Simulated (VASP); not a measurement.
# WSe2 in VASP: single point with LDA

Aim: the single point of WSe2 with LDA.

All numbers are computed with VASP 6.6.1; they aren't measurements. Logs are shortened: lines on timing, memory, paths and dates and some standing lists are left out, and cuts for length are marked.

### 1 The cell of the first run

The cell holds a sheet with vacuum, 3 atoms: a = 3.247 Å, b = 3.247 Å, c = 30.520 Å, α = 90.00°, β = 90.00°, γ = 120.00°.

### 2 Single point, LDA

INCAR reads:

```
ALGO     = Normal         # electronic algorithm
DIPOL    = 0.5 0.5 0.284
EDIFF    = 1E-6           # SCF threshold, eV
ENCUT    = 400            # plane-wave cutoff, eV
GGA      = CA             # functional
GGA_COMPAT= False        
IDIPOL   = 3            
ISIF     = 2              # what is computed and relaxed
ISMEAR   = 0              # smearing method
LASPH    = True           # aspherical terms in the spheres
LCHARG   = False          # write CHGCAR
LDIPOL   = True         
LREAL    = False          # projectors in reciprocal space
LWAVE    = False          # write WAVECAR
NBANDS   = 20             # bands
NELM     = 120            # most SCF steps
NELMDL   = -8           
PREC     = Accurate       # precision mode
SIGMA    = 0.03           # smearing width, eV
```

KPOINTS reads:

```
k-points
0
Gamma
  12 12 1
```

POSCAR reads:

```
WSe2
1.0
    3.2472423104      0.0000000000      0.0000000000
   -1.6236211552      2.8121943330      0.0000000000
    0.0000000000      0.0000000000     30.5199999966
Se W
2 1
Direct
    0.6666666667      0.3333333333      0.2298528284
    0.6666666667      0.3333333333      0.3389545111
    0.3333333333      0.6666666667      0.2844036698
```

Potentials or basis: VASP PAW LDA potentials, release 64 (Se, W_sv).

Command:

```bash
cat potpaw_LDA.64/Se/POTCAR potpaw_LDA.64/W_sv/POTCAR > POTCAR
mpirun -np 1 vasp_std > vasp.out
```

OUTCAR:

```text
EDIFF = 1E-6
   ENCUT = 400
   GGA = CA
   ISIF = 2
   ISMEAR = 0
   LASPH = True
   LREAL = False
   NELM = 120
   NELMDL = -8
   PREC = Accurate

 ion  position               nearest neighbor table
   1  0.667  0.333  0.230-   3 2.51   3 2.51   3 2.51
   2  0.667  0.333  0.339-   3 2.51   3 2.51   3 2.51
   3  0.333  0.667  0.284-   2 2.51   2 2.51   2 2.51   1 2.51   1 2.51   1 2.51

  LATTYP: Found a hexagonal cell.
 ALAT       =     3.2472423104
 C/A-ratio  =     9.3987442510

  Lattice vectors:

 A1 = (   3.2472423104,   0.0000000000,   0.0000000000)
 A2 = (  -1.6236211552,   2.8121943330,   0.0000000000)
 A3 = (   0.0000000000,   0.0000000000,  30.5199999966)

Analysis of symmetry for initial positions (statically):
=====================================================================
 Subroutine PRICEL returns:
 Original cell was already a primitive cell.

 Routine SETGRP: Setting up the symmetry group for a
 hexagonal supercell.

 Subroutine GETGRP returns: Found 12 space group operations
 (whereof  6 operations were pure point group operations)
 out of a pool of 24 trial point group operations.

The static configuration has the point symmetry C_3v.
 The point group associated with its full space group is D_3h.

Analysis of symmetry for dynamics (positions and initial velocities):
=====================================================================
 Subroutine PRICEL returns:
 Original cell was already a primitive cell.

 Routine SETGRP: Setting up the symmetry group for a
 hexagonal supercell.

 Subroutine GETGRP returns: Found 12 space group operations
 (whereof  6 operations were pure point group operations)
 out of a pool of 24 trial point group operations.

The dynamic configuration has the point symmetry C_3v.
 The point group associated with its full space group is D_3h.

 Subroutine INISYM returns: Found 12 space group operations
 (whereof  6 operations are pure point group operations),
 and found     1 'primitive' translations

----------------------------------------------------------------------------------------

                                     Primitive cell

  volume of cell :     278.7049

  direct lattice vectors                    reciprocal lattice vectors
     3.247242310  0.000000000  0.000000000     0.307953612  0.177797101  0.000000000
    -1.623621155  2.812194333  0.000000000     0.000000000  0.355594202  0.000000000
     0.000000000  0.000000000 30.519999997     0.000000000  0.000000000  0.032765400

  length of vectors
     3.247242310  3.247242310 30.519999997     0.355594202  0.355594202  0.032765400

  position of ions in fractional coordinates (direct lattice)
     0.666666667  0.333333333  0.229852828
     0.666666667  0.333333333  0.338954511
     0.333333333  0.666666667  0.284403670

  ion indices of the primitive-cell ions
   primitive index   ion index
                 1           1
                 2           2
                 3           3

----------------------------------------------------------------------------------------

 KPOINTS: k-points

Automatic generation of k-mesh.
 Grid dimensions read from file:
 generate k-points for:   12   12    1

 Generating k-lattice:

  Cartesian coordinates                     Fractional coordinates (reciprocal lattice)
     0.025662801  0.014816425  0.000000000     0.083333333  0.000000000  0.000000000
     0.000000000  0.029632850  0.000000000     0.000000000  0.083333333  0.000000000
     0.000000000  0.000000000  0.032765400     0.000000000  0.000000000  1.000000000

  Length of vectors
     0.029632850  0.029632850  0.032765400

  Shift w.r.t. Gamma in fractional coordinates (k-lattice)
     0.000000000  0.000000000  0.000000000

 Subroutine IBZKPT returns following result:
 ===========================================

 Found     19 irreducible k-points:

 Following reciprocal coordinates:
            Coordinates               Weight
  0.000000  0.000000  0.000000      1.000000
  0.083333  0.000000  0.000000      6.000000
  0.166667  0.000000  0.000000      6.000000
  0.250000 -0.000000  0.000000      6.000000
  0.333333  0.000000  0.000000      6.000000
  0.416667  0.000000  0.000000      6.000000
[... 11 lines left out ...]
  0.333333  0.250000  0.000000     12.000000
  0.333333  0.333333  0.000000      2.000000
   k-points           NKPTS =     19   k-points in BZ     NKDIM =     19   number of bands    NBANDS=     20
   number of dos      NEDOS =    301   number of ions     NIONS =      3
   total plane-waves  NPLWV = 115200
   dimension x,y,z NGX =    24 NGY =   24 NGZ =  200
   dimension x,y,z NGXF=    48 NGYF=   48 NGZF=  400
   ions per type =               2   1
   NGX,Y,Z   is equivalent  to a cutoff of  12.29, 12.29, 10.89 a.u.
   NGXF,Y,Z  is equivalent  to a cutoff of  24.57, 24.57, 21.79 a.u.
 SYSTEM =  unknown system
   PREC   = accura    normal or accurate (medium, high low for compatibility)
   ISTART =      0    job   : 0-new  1-cont  2-samecut
   ICHARG =      2    charge: 1-file 2-atom 10-const
   ISPIN  =      1    spin polarized calculation?
   LNONCOLLINEAR =      F non collinear calculations
   LSORBIT =      F    spin-orbit coupling
   LASPH  =      T    aspherical Exc in radial PAW
   ENCUT  =  400.0 eV  29.40 Ry    5.42 a.u.   5.30  5.30 49.77*2*pi/ulx,y,z
   NELM   =    120;   NELMIN=  2; NELMDL= -8     # of ELM steps
   EDIFF  = 0.1E-05   stopping-criterion for ELM
   LREAL  =      F    real-space projection
   EDIFFG = 0.1E-04   stopping-criterion for IOM
   NSW    =      0    number of steps for IOM
   IBRION =     -1    ionic relax: 0-MD 1-quasi-New 2-CG
   NFREE  =      0    steps in history (QN), initial steepest desc. (CG)
   ISIF   =      2    stress and relaxation
   ISYM   =      2    0-nonsym 1-usesym 2-fastsym
   POTIM  = 0.5000    time-step for ionic-motion
   TEBEG  =    0.0;   TEEND  =   0.0 temperature during run
   PSTRESS=    0.0 pullay stress
   NELECT =      26.0000    total number of electrons
   NUPDOWN=      -1.0000    fix difference up-down
   EMIN   =  10.00;   EMAX   =-10.00  energy-range for DOS
   EFERMI =   0.00;   METHOD = LEGACY
   ISMEAR =     0;   SIGMA  =   0.03  broadening in eV -4-tet -1-fermi 0-gaus
   EFERMI_NEDOS =   21; number of points for ismear=-14 and -15
   IALGO  =     38    algorithm
   IMIX   =      4    mixing-type and parameters
     AMIX     =   0.40;   BMIX     =  1.00
     AMIX_MAG =   1.60;   BMIX_MAG =  1.00
  volume/ion in A,a.u.               =      92.90       626.93
  Fermi-wavevector in a.u.,A,eV,Ry     =   0.742479  1.403083  7.500561  0.551276
  Thomas-Fermi vector in A             =   1.837368
   LORBIT       =      0    0 simple, 1 ext, 2 COOP (PROOUT), +10 PAW based schemes
   GGA     = CA    functional components
   LHFCALC =     F    Hartree Fock is set to
   AEXX    =    0.0000 exact exchange contribution
   IVDW    =     0    specifies the selected vdW correction
   LEPSILON=     F    determine dielectric tensor
   LRPA    =     F    only Hartree local field effects (RPA)
 non-spin polarized calculation
 Gauss-broadening in eV      SIGMA  =   0.03
  energy-cutoff  :      400.00
  volume of cell :      278.70
 maximum number of plane-waves:      5096
 NGX is ok and might be reduce to    24

 dipolmoment           0.000000      0.000000     -0.000002 electrons x Angstroem

 number of electron      26.0000000 magnetization

 dipolmoment           0.000000      0.000000      0.000006 electrons x Angstroem

 Free energy of the ion-electron system (eV)
  ---------------------------------------------------
  ext. energy  EPLUGINS =         0.00000000
  ---------------------------------------------------
  free energy    TOTEN  =       -24.12361455 eV

  energy without entropy =      -24.12361455  energy(sigma->0) =      -24.12361455

 E-fermi :  -2.6936     XC(G=0):  -2.7301

 val. band max:       -2.9152275147   @ k =   0.3333   0.3333   0.0000
 cond. band min:      -1.2179647569   @ k =   0.1667   0.1667   0.0000
 fundamental gap:      1.6972627578
 Fermi energy:        -2.6936349144

 k-point     1 :       0.0000    0.0000    0.0000
  band No.  band energies     occupation
      1     -76.3926      2.00000
      2     -40.9432      2.00000
      3     -40.7645      2.00000
      4     -40.7645      2.00000
      5     -17.8888      2.00000
      6     -16.5537      2.00000
[... 12 lines left out ...]
     19       2.0582      0.00000
     20       2.4573      0.00000

 k-point     2 :       0.0833    0.0000    0.0000
  band No.  band energies     occupation
      1     -76.3917      2.00000
      2     -40.9396      2.00000
      3     -40.7834      2.00000
      4     -40.7689      2.00000
      5     -17.7773      2.00000
      6     -16.4990      2.00000
[... 12 lines left out ...]
     19       2.2014      0.00000
     20       2.6217      0.00000

 k-point     3 :       0.1667    0.0000    0.0000
  band No.  band energies     occupation
      1     -76.3893      2.00000
      2     -40.9296      2.00000
      3     -40.8347      2.00000
      4     -40.7809      2.00000
      5     -17.4574      2.00000
      6     -16.3424      2.00000
[... 12 lines left out ...]
     19       2.6028      0.00000
     20       3.0311      0.00000

 k-point     4 :       0.2500   -0.0000    0.0000
  band No.  band energies     occupation
      1     -76.3861      2.00000
      2     -40.9159      2.00000
      3     -40.9040      2.00000
      4     -40.7972      2.00000
      5     -16.9750      2.00000
      6     -16.1087      2.00000
[... 314 lines left out ...]
 k-point    18 :       0.3333    0.2500    0.0000
  band No.  band energies     occupation
      1     -76.3783      2.00000
      2     -40.9927      2.00000
      3     -40.9094      2.00000
      4     -40.8834      2.00000
      5     -15.5077      2.00000
      6     -15.4041      2.00000
[... 12 lines left out ...]
     19       4.3698      0.00000
     20       5.5573      0.00000

 k-point    19 :       0.3333    0.3333    0.0000
  band No.  band energies     occupation
      1     -76.3779      2.00000
      2     -40.9713      2.00000
      3     -40.9424      2.00000
      4     -40.8815      2.00000
      5     -15.4101      2.00000
      6     -15.3528      2.00000
[... 12 lines left out ...]
     19       3.7271      0.00000
     20       5.7766      0.00000

------------------------ aborting loop because EDIFF is reached ----------------------------------------

 vacuum level on the upper side and lower side of the slab       (xc-potential included)        -0.007        -0.007

  FORCE on cell =-STRESS in cart. coord.  units (eV):
  Direction    XX          YY          ZZ          XY          YZ          ZX
  --------------------------------------------------------------------------------------
  -------------------------------------------------------------------------------------
  Total        0.2470071      0.2470071      0.3236528      0.0000000      0.0000000      0.0000000
  in kB        1.4199577      1.4199577      1.8605675      0.0000000      0.0000000      0.0000000
  external PRESSURE =       1.5668276 kB  Pullay stress =       0.0000000 kB

 VOLUME and BASIS-vectors are now :
 -----------------------------------------------------------------------------
  energy-cutoff  :      400.00
  volume of cell :      278.70
      direct lattice vectors                 reciprocal lattice vectors
     3.247242310  0.000000000  0.000000000     0.307953612  0.177797101  0.000000000
    -1.623621155  2.812194333  0.000000000     0.000000000  0.355594202  0.000000000
     0.000000000  0.000000000 30.519999997     0.000000000  0.000000000  0.032765400

 POSITION                                       TOTAL-FORCE (eV/Angst)
 -----------------------------------------------------------------------------------
      1.62362      0.93740      7.01511        -0.000000      0.000000     -0.104799
      1.62362      0.93740     10.34489        -0.000000      0.000000      0.104799
     -0.00000      1.87480      8.68000         0.000000      0.000000     -0.000000
 -----------------------------------------------------------------------------------
    total drift:                               -0.000000      0.000000      0.000252

  FREE ENERGIE OF THE ION-ELECTRON SYSTEM (eV)
  ---------------------------------------------------
  free  energy   TOTEN  =       -24.1236145489 eV

  energy  without entropy=      -24.1236145489  energy(sigma->0) =      -24.12361455

 vacuum level on the upper side and lower side of the slab         2.455         2.455
```

Wall time 83 s (1 thread of Intel Xeon 8481C, shared host); peak memory 0.29 GiB.

What came out:

```yaml
Free_energy: -24.1236 eV
Largest_force: 0.105 eV/Å
Band_gap_on_the_k_mesh: 1.70 eV (least direct gap 1.75 eV)
```

Forces in eV/Å, atoms in the order of the input:
```
Se   0.000  0.000 -0.105
Se   0.000  0.000  0.105
W    0.000  0.000  0.000
```

Caveat: spin-orbit coupling is left out, which moves the levels of the heavy elements.
